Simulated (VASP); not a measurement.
Set up this calculation in VASP 6.6.1, as the native input.

| Property | Result |
| --- | --- |
| Task | single point |
| Functional | LDA |
| Potentials or basis | VASP PAW LDA potentials, release 64 (Re) |
| Cutoff | 600 eV |
| k mesh | 18 × 18 × 18 |
| Occupations | gaussian, width 0.1 eV |
| Spin | no spin polarisation |
| Dipole correction | no |
| Further INCAR settings | ALGO = Normal; EDIFF = 1e-06; NBANDS = 10 |

The structure of Re lies in POSCAR:

```
Re
1.0
   -1.5348703118      1.5348703118      1.5348703118
    1.5348703118     -1.5348703118      1.5348703118
    1.5348703118      1.5348703118     -1.5348703118
Re
1
Direct
    0.0000000000      0.0000000000      0.0000000000
```

This isn't the form of Re at room conditions, which is hcp.

These files were run (other wordings do the same):

INCAR

```
ALGO = Normal
EDIFF = 1E-6
ENCUT = 600
GGA = CA
GGA_COMPAT = False
ISIF = 2
ISMEAR = 0
LASPH = True
LCHARG = True
LELF = True
LREAL = False
LVHAR = True
LWAVE = False
NBANDS = 10
NELM = 120
PREC = Accurate
SIGMA = 0.1
```

KPOINTS

```
k-points
0
Gamma
  18 18 18
```

Potentials or basis: VASP PAW LDA potentials, release 64 (Re).

The run is started by

```console
$ cat potpaw_LDA.64/Re/POTCAR > POTCAR
$ mpirun -np 1 vasp_std > vasp.out
```

Results of the run:

```json
{
  "Pressure": "1.5 GPa",
  "Band gap on the k mesh": "zero (an odd number of electrons rules out a gap without spin polarisation)"
}
```

Caveat: spin-orbit coupling is left out, which moves the levels of the heavy elements.

Wall time 14 s on 1 thread of Intel Xeon 8481C, with other jobs on the host, peak memory 0.16 GiB.
